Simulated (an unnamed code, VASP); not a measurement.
## Mg4Br in VASP and in the unnamed code

The input INCAR:

```
  PREC = Accurate
  ENCUT = 600
  EDIFF = 1E-6
  ISMEAR = 0
  SIGMA = 0.1
  LREAL = False
  LASPH = True
  NELM = 60
  ALGO = Normal
  ISIF = 3
  LWAVE = False
  LCHARG = False
  GGA = PE
  IBRION = 2
  NSW = 90
  EDIFFG = -0.04
```

The input KPOINTS:

```
regular mesh
0
Gamma
  4 4 6
```

File POSCAR:

```
Mg4Br
1.0
    4.2542784400      0.0000000000      0.0000000000
    0.0000000000      4.2542784400      0.0000000000
    0.0000000000      0.0000000000      3.4968921800
Mg Br
4 1
Direct
    0.8154992100      0.0000000000      0.5000000000
    0.1845007900      0.0000000000      0.5000000000
    0.0000000000      0.8154992100      0.5000000000
    0.0000000000      0.1845007900      0.5000000000
    0.5000000000      0.5000000000      0.5000000000
```

Input for the unnamed code:

```yaml
crystal:
  lattice:
    - [4.25427844, 0.0, 0.0]
    - [0.0, 4.25427844, 0.0]
    - [0.0, 0.0, 3.49689218]
  atoms:
    - { symbol: Mg, position: [0.81549921, 0.0, 0.5] }
    - { symbol: Mg, position: [0.18450079, 0.0, 0.5] }
    - { symbol: Mg, position: [0.0, 0.81549921, 0.5] }
    - { symbol: Mg, position: [0.0, 0.18450079, 0.5] }
    - { symbol: Br, position: [0.5, 0.5, 0.5] }
basis:
  ecutwfc: 420
kpoints:
  mp_grid: { grid: [4, 4, 6] }
hamiltonian:
  xc: pbe
scf:
  occupations: { method: gaussian, width: 0.1 }
  lower_state_search: "off"
output:
  forces: true
  stress: true
  eigenvalues: true
relax:
  adjacent_minimum: "off"
  f_tol: 0.04
  max_steps: 70
  cell: { stress_tol: 0.4 }
```

Alike in both runs: task relaxation of cell and atoms; functional PBE; k mesh 4 × 4 × 6; occupations gaussian, width 0.1 eV; no spin polarisation.

```csv
,VASP,unnamed code
version,VASP 6.6.1,unnamed code
potentials or method,"VASP PAW PBE potentials, release 64 (Mg, Br), cutoff 600 eV","scalar-relativistic, plane waves, PAW"
valence electrons in the cell,15,47
```

|  | VASP | unnamed code | unnamed code less VASP |
| --- | --- | --- | --- |
| gap on the k mesh at the Fermi level, each at its own relaxed structure (eV) | none | none | - |
| relaxed volume (Å³/atom) | 30.47 | 30.47 | -0.002 |
| relaxed cell length with the largest relative difference (Å) | 3.025 | 3.024 | -0.0007 |

A gap of «none» marks a metal or a gap that the smearing closes. VASP's potentials hold 15 valence electrons a cell and the unnamed code's 47, so a difference there can come from the potentials and not from the codes.

The k mesh is coarse, so the values compare programs but aren't converged. Noted on VASP's run: the volume moved by over 15 %.

Time and hardware:

|  | VASP | unnamed code |
| --- | --- | --- |
| wall time | not given | 90 s |
| run on | 1 core | 1 thread |
| processor | AMD EPYC 7R13 | Arm Neoverse V1 |
| launch command | `mpirun -np 1 vasp_std > vasp.out` | `dft run input.yaml --threads 1 --pin off --max-ram 2048MiB --backend cpu --events-out ev --progress --plain --runs-dir out` |

Each time is that of a single run on a host shared with other jobs, which can slow it. The unnamed code's time covers its whole relaxation, of 21 steps. The unnamed code was a development build. These times show the scale of the cost.
